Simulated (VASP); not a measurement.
# NaCl (Fm-3m) in VASP: a series of runs

The runs below take NaCl through single point, relaxation of cell and atoms, with LDA.

Everything below comes from runs of VASP 6.6.1. Logs are shortened: lines on timing, memory, paths and dates and some standing lists are left out, and cuts for length are marked.

### Step 1. The cell of the first run

It takes space group Fm-3m (No. 225, cubic). The conventional cell has a = 5.600 Å, b = 5.600 Å, c = 5.600 Å, α = 90.00°, β = 90.00°, γ = 90.00°. Within 3.7 Å of Na (site symmetry m-3m) lie 6 Cl at 2.80 Å. Within 3.7 Å of Cl (site symmetry m-3m) lie 6 Na at 2.80 Å.

### Step 2. Single point, LDA

INCAR reads:

```
PREC = Accurate
ENCUT = 500
EDIFF = 1E-6
ISMEAR = 0
SIGMA = 0.1
LREAL = F
LASPH = T
NELM = 120
ALGO = Normal
ISIF = 2
LWAVE = F
LCHARG = F
NBANDS = 14
GGA_COMPAT = F
```

KPOINTS reads:

```
Automatic mesh
0
Gamma
  6 6 6
```

POSCAR reads:

```
NaCl
1.0
    0.0000000000      2.8000000000      2.8000000000
    2.8000000000      0.0000000000      2.8000000000
    2.8000000000      2.8000000000      0.0000000000
Na Cl
1 1
Direct
    0.0000000000      0.0000000000      0.0000000000
    0.5000000000      0.5000000000      0.5000000000
```

Potentials or basis: VASP PAW LDA potentials, release 64 (Na_pv, Cl).

The run is started by

```console
$ cat potpaw_LDA.64/Na_pv/POTCAR potpaw_LDA.64/Cl/POTCAR > POTCAR
$ mpirun -np 1 vasp_std > vasp.out
```

OUTCAR:

```text
PREC = Accurate
   ENCUT = 500
   EDIFF = 1E-6
   ISMEAR = 0
   LREAL = F
   LASPH = T
   NELM = 120
   ISIF = 2

 ion  position               nearest neighbor table
   1  0.000  0.000  0.000-
   2  0.500  0.500  0.500-

  LATTYP: Found a face centered cubic cell.
 ALAT       =     5.6000000000

  Lattice vectors:

 A1 = (   0.0000000000,   2.8000000000,   2.8000000000)
 A2 = (   2.8000000000,   0.0000000000,   2.8000000000)
 A3 = (   2.8000000000,   2.8000000000,   0.0000000000)

Analysis of symmetry for initial positions (statically):
=====================================================================
 Subroutine PRICEL returns:
 Original cell was already a primitive cell.

 Routine SETGRP: Setting up the symmetry group for a
 face centered cubic supercell.

 Subroutine GETGRP returns: Found 48 space group operations
 (whereof 48 operations were pure point group operations)
 out of a pool of 48 trial point group operations.

The static configuration has the point symmetry O_h .

Analysis of symmetry for dynamics (positions and initial velocities):
=====================================================================
 Subroutine PRICEL returns:
 Original cell was already a primitive cell.

 Routine SETGRP: Setting up the symmetry group for a
 face centered cubic supercell.

 Subroutine GETGRP returns: Found 48 space group operations
 (whereof 48 operations were pure point group operations)
 out of a pool of 48 trial point group operations.

The dynamic configuration has the point symmetry O_h .

 Subroutine INISYM returns: Found 48 space group operations
 (whereof 48 operations are pure point group operations),
 and found     1 'primitive' translations

----------------------------------------------------------------------------------------

                                     Primitive cell

  volume of cell :      43.9040

  direct lattice vectors                    reciprocal lattice vectors
     0.000000000  2.800000000  2.800000000    -0.178571429  0.178571429  0.178571429
     2.800000000  0.000000000  2.800000000     0.178571429 -0.178571429  0.178571429
     2.800000000  2.800000000  0.000000000     0.178571429  0.178571429 -0.178571429

  length of vectors
     3.959797975  3.959797975  3.959797975     0.309294787  0.309294787  0.309294787

  position of ions in fractional coordinates (direct lattice)
     0.000000000  0.000000000  0.000000000
     0.500000000  0.500000000  0.500000000

  ion indices of the primitive-cell ions
   primitive index   ion index
                 1           1
                 2           2

----------------------------------------------------------------------------------------

 KPOINTS: Automatic mesh

Automatic generation of k-mesh.
 Grid dimensions read from file:
 generate k-points for:    6    6    6

 Generating k-lattice:

  Cartesian coordinates                     Fractional coordinates (reciprocal lattice)
    -0.029761905  0.029761905  0.029761905     0.166666667  0.000000000  0.000000000
     0.029761905 -0.029761905  0.029761905     0.000000000  0.166666667  0.000000000
     0.029761905  0.029761905 -0.029761905     0.000000000  0.000000000  0.166666667

  Length of vectors
     0.051549131  0.051549131  0.051549131

  Shift w.r.t. Gamma in fractional coordinates (k-lattice)
     0.000000000  0.000000000  0.000000000

 Subroutine IBZKPT returns following result:
 ===========================================

 Found     16 irreducible k-points:

 Following reciprocal coordinates:
            Coordinates               Weight
  0.000000  0.000000  0.000000      1.000000
  0.166667  0.000000  0.000000      8.000000
  0.333333  0.000000  0.000000      8.000000
  0.500000  0.000000  0.000000      4.000000
  0.166667  0.166667  0.000000      6.000000
  0.333333  0.166667  0.000000     24.000000
[... 8 lines left out ...]
 -0.333333  0.333333  0.166667     24.000000
 -0.333333  0.500000  0.166667     12.000000
   k-points           NKPTS =     16   k-points in BZ     NKDIM =     16   number of bands    NBANDS=     14
   number of dos      NEDOS =    301   number of ions     NIONS =      2
   total plane-waves  NPLWV =  27000
   dimension x,y,z NGX =    30 NGY =   30 NGZ =   30
   dimension x,y,z NGXF=    60 NGYF=   60 NGZF=   60
   ions per type =               1   1
   NGX,Y,Z   is equivalent  to a cutoff of  12.60, 12.60, 12.60 a.u.
   NGXF,Y,Z  is equivalent  to a cutoff of  25.19, 25.19, 25.19 a.u.
 SYSTEM =  unknown system
   PREC   = accura    normal or accurate (medium, high low for compatibility)
   ISTART =      0    job   : 0-new  1-cont  2-samecut
   ICHARG =      2    charge: 1-file 2-atom 10-const
   ISPIN  =      1    spin polarized calculation?
   LNONCOLLINEAR =      F non collinear calculations
   LSORBIT =      F    spin-orbit coupling
   LASPH  =      T    aspherical Exc in radial PAW
   ENCUT  =  500.0 eV  36.75 Ry    6.06 a.u.   7.22  7.22  7.22*2*pi/ulx,y,z
   NELM   =    120;   NELMIN=  2; NELMDL= -5     # of ELM steps
   EDIFF  = 0.1E-05   stopping-criterion for ELM
   LREAL  =      F    real-space projection
[... 7 lines left out ...]
   TEBEG  =    0.0;   TEEND  =   0.0 temperature during run
   PSTRESS=    0.0 pullay stress
   NELECT =      14.0000    total number of electrons
   NUPDOWN=      -1.0000    fix difference up-down
   EMIN   =  10.00;   EMAX   =-10.00  energy-range for DOS
   EFERMI =   0.00;   METHOD = LEGACY
   ISMEAR =     0;   SIGMA  =   0.10  broadening in eV -4-tet -1-fermi 0-gaus
   EFERMI_NEDOS =   21; number of points for ismear=-14 and -15
   IALGO  =     38    algorithm
   IMIX   =      4    mixing-type and parameters
     AMIX     =   0.40;   BMIX     =  1.00
     AMIX_MAG =   1.60;   BMIX_MAG =  1.00
  volume/ion in A,a.u.               =      21.95       148.14
  Fermi-wavevector in a.u.,A,eV,Ry     =   1.118449  2.113562 17.019908  1.250928
  Thomas-Fermi vector in A             =   2.255080
   LORBIT       =      0    0 simple, 1 ext, 2 COOP (PROOUT), +10 PAW based schemes
   GGA     = CA    functional components
   LHFCALC =     F    Hartree Fock is set to
   AEXX    =    0.0000 exact exchange contribution
   IVDW    =     0    specifies the selected vdW correction
   LEPSILON=     F    determine dielectric tensor
   LRPA    =     F    only Hartree local field effects (RPA)
 non-spin polarized calculation
 Gauss-broadening in eV      SIGMA  =   0.10
  energy-cutoff  :      500.00
  volume of cell :       43.90
 maximum number of plane-waves:      1139
 NGX is ok and might be reduce to    30

 number of electron      14.0000007 magnetization

 Free energy of the ion-electron system (eV)
  ---------------------------------------------------
  ext. energy  EPLUGINS =         0.00000000
  ---------------------------------------------------
  free energy    TOTEN  =        -7.36902078 eV

  energy without entropy =       -7.36902078  energy(sigma->0) =       -7.36902078

 E-fermi :  -0.3439     XC(G=0):  -8.8135

 val. band max:       -0.8237694489   @ k =   0.0000   0.0000   0.0000
 cond. band min:       3.9553884283   @ k =   0.0000   0.0000   0.0000
 fundamental gap:      4.7791578773
 Fermi energy:        -0.3439206025

 k-point     1 :       0.0000    0.0000    0.0000
  band No.  band energies     occupation
      1     -21.5635      2.00000
      2     -21.5635      2.00000
      3     -21.5635      2.00000
      4     -13.4577      2.00000
      5      -0.8238      2.00000
      6      -0.8238      2.00000
      7      -0.8238      2.00000
      8       3.9554      0.00000
      9      10.0434      0.00000
     10      10.0434      0.00000
     11      10.0434      0.00000
     12      12.3009      0.00000
     13      12.3009      0.00000
     14      13.7068      0.00000

 k-point     2 :       0.1667    0.0000    0.0000
  band No.  band energies     occupation
      1     -21.5722      2.00000
      2     -21.5642      2.00000
      3     -21.5642      2.00000
      4     -13.3674      2.00000
      5      -1.4872      2.00000
      6      -0.8992      2.00000
      7      -0.8992      2.00000
      8       4.8066      0.00000
      9       9.2201      0.00000
     10      10.3351      0.00000
     11      10.3351      0.00000
     12      11.9466      0.00000
     13      11.9466      0.00000
     14      14.8273      0.00000

 k-point     3 :       0.3333    0.0000    0.0000
  band No.  band energies     occupation
      1     -21.5894      2.00000
      2     -21.5654      2.00000
      3     -21.5654      2.00000
      4     -13.1780      2.00000
      5      -2.4914      2.00000
      6      -1.0426      2.00000
      7      -1.0426      2.00000
      8       5.9119      0.00000
      9       9.0235      0.00000
     10      10.1397      0.00000
     11      10.1397      0.00000
     12      13.0607      0.00000
     13      13.0607      0.00000
     14      14.1165      0.00000

 k-point     4 :       0.5000    0.0000    0.0000
  band No.  band energies     occupation
      1     -21.5978      2.00000
      2     -21.5660      2.00000
      3     -21.5660      2.00000
      4     -13.0785      2.00000
      5      -2.9132      2.00000
      6      -1.1109      2.00000
      7      -1.1109      2.00000
      8       6.1033      0.00000
      9       9.6126      0.00000
     10       9.9008      0.00000
     11       9.9008      0.00000
     12      13.8539      0.00000
     13      15.3715      0.00000
     14      15.3715      0.00000

 k-point     5 :       0.1667    0.1667    0.0000
  band No.  band energies     occupation
      1     -21.5715      2.00000
      2     -21.5659      2.00000
      3     -21.5659      2.00000
      4     -13.3415      2.00000
      5      -1.5093      2.00000
      6      -1.0022      2.00000
      7      -1.0022      2.00000
      8       5.0880      0.00000
      9       8.7460      0.00000
     10      10.6977      0.00000
     11      10.6977      0.00000
[... 140 lines left out ...]
 k-point    14 :       0.5000    0.3333    0.1667
  band No.  band energies     occupation
      1     -21.5863      2.00000
      2     -21.5739      2.00000
      3     -21.5688      2.00000
      4     -13.0826      2.00000
      5      -2.4105      2.00000
      6      -1.6339      2.00000
      7      -1.2849      2.00000
      8       7.2927      0.00000
      9       8.0632      0.00000
     10       8.7311      0.00000
     11      11.2591      0.00000
     12      12.5961      0.00000
     13      15.0284      0.00000
     14      15.7689      0.00000

 k-point    15 :      -0.3333    0.3333    0.1667
  band No.  band energies     occupation
      1     -21.5869      2.00000
      2     -21.5766      2.00000
      3     -21.5707      2.00000
      4     -13.0259      2.00000
      5      -2.4216      2.00000
      6      -1.8939      2.00000
      7      -1.4030      2.00000
      8       7.7998      0.00000
      9       8.0798      0.00000
     10       8.8958      0.00000
     11      10.8067      0.00000
     12      13.2144      0.00000
     13      14.6237      0.00000
     14      15.8410      0.00000

 k-point    16 :      -0.3333    0.5000    0.1667
  band No.  band energies     occupation
      1     -21.5837      2.00000
      2     -21.5766      2.00000
      3     -21.5749      2.00000
      4     -13.0129      2.00000
      5      -2.3810      2.00000
      6      -1.8136      2.00000
      7      -1.6032      2.00000
      8       7.2926      0.00000
      9       7.7613      0.00000
     10       9.4385      0.00000
     11      11.0016      0.00000
     12      14.1250      0.00000
     13      15.3259      0.00000
     14      15.3969      0.00000

------------------------ aborting loop because EDIFF is reached ----------------------------------------

  FORCE on cell =-STRESS in cart. coord.  units (eV):
  Direction    XX          YY          ZZ          XY          YZ          ZX
  --------------------------------------------------------------------------------------
  -------------------------------------------------------------------------------------
  Total       -0.5470270     -0.5470270     -0.5470270      0.0000000      0.0000000      0.0000000
  in kB      -19.9625163    -19.9625163    -19.9625163      0.0000000      0.0000000      0.0000000
  external PRESSURE =     -19.9625163 kB  Pullay stress =       0.0000000 kB

 VOLUME and BASIS-vectors are now :
 -----------------------------------------------------------------------------
  energy-cutoff  :      500.00
  volume of cell :       43.90
      direct lattice vectors                 reciprocal lattice vectors
     0.000000000  2.800000000  2.800000000    -0.178571429  0.178571429  0.178571429
     2.800000000  0.000000000  2.800000000     0.178571429 -0.178571429  0.178571429
     2.800000000  2.800000000  0.000000000     0.178571429  0.178571429 -0.178571429

 POSITION                                       TOTAL-FORCE (eV/Angst)
 -----------------------------------------------------------------------------------
      0.00000      0.00000      0.00000         0.000000      0.000000      0.000000
      2.80000      2.80000      2.80000        -0.000000     -0.000000     -0.000000
 -----------------------------------------------------------------------------------
    total drift:                               -0.000000      0.000000      0.000000

  FREE ENERGIE OF THE ION-ELECTRON SYSTEM (eV)
  ---------------------------------------------------
  free  energy   TOTEN  =        -7.3690207838 eV

  energy  without entropy=       -7.3690207838  energy(sigma->0) =       -7.36902078
```

Run time: 7.9 s. Hardware: 1 thread of Intel Xeon (Emerald Rapids), shared host; peak memory 0.14 GiB.

What came out:

```yaml
Free_energy: -7.3690 eV
Pressure: -2.0 GPa
Band_gap_on_the_k_mesh: 4.78 eV
```

### Step 3. Relaxation of cell and atoms, LDA

INCAR reads:

```
ALGO = Normal
EDIFF = 1E-7
EDIFFG = -0.002
ENCUT = 500
GGA_COMPAT = False
IBRION = 2
ISIF = 3
ISMEAR = 0
LASPH = True
LCHARG = False
LREAL = False
LWAVE = False
NELM = 120
NELMIN = 4
NSW = 100
PREC = Accurate
SIGMA = 0.02
```

KPOINTS reads:

```
k-points
0
Gamma
  8 8 8
```

POSCAR is that of step 2.

Potentials or basis: VASP PAW LDA potentials, release 64 (Na_pv, Cl).

The run is started by

```console
$ cat potpaw_LDA.64/Na_pv/POTCAR potpaw_LDA.64/Cl/POTCAR > POTCAR
$ mpirun -np 1 vasp_std > vasp.out
```

Run time: 54 s. Hardware: 1 thread of Intel Xeon 8481C, shared host; peak memory 0.15 GiB.

The run converged. Its results:

```yaml
Free_energy: -7.3902 eV
Relaxed_volume: 20.39 Å³/atom
Relaxed_cell: a = 3.864 Å, b = 3.864 Å, c = 3.864 Å, α = 60.00°, β = 60.00°, γ = 60.00°
Space_group_after_relaxing_to_0.1_Å: Fm-3m (No. 225)
Energy_gained_by_relaxing: 10.6 meV/atom
Ionic_steps: 4
Pressure_after_relaxing: 0.0 GPa
Band_gap_on_the_k_mesh: 5.08 eV
```

The path:
| step | energy change (eV) | largest force (eV/Å) | pressure (GPa) | volume (Å³) |
| --- | --- | --- | --- | --- |
| 1 | 0.0000 | 0.0000 | -2.03 | 43.90 |
| 2 | -0.0167 | 0.0000 | -1.00 | 42.16 |
| 3 | -0.0211 | 0.0000 | -0.07 | 40.88 |
| 4 | -0.0212 | 0.0000 | 0.00 | 40.79 |

Final structure:
```
Na Cl
1.0
     0.00000    2.73207    2.73207
     2.73207    0.00000    2.73207
     2.73207    2.73207    0.00000
Na Cl
1 1
Direct
  0.00000 0.00000 0.00000
  0.50000 0.50000 0.50000
```

Levels at points of the mesh, in eV from the valence-band top:
```
           k point  band 5  band 6  band 7  band 8  band 9  band 10
(0.00, 0.00, 0.00)    0.00    0.00    0.00    5.08   10.93    10.93
(0.50, 0.00, 0.00)   -2.34   -0.33   -0.33    7.05   10.90    10.90
(0.50, 0.50, 0.00)   -2.01   -0.72   -0.72    7.44    7.64    11.63
```
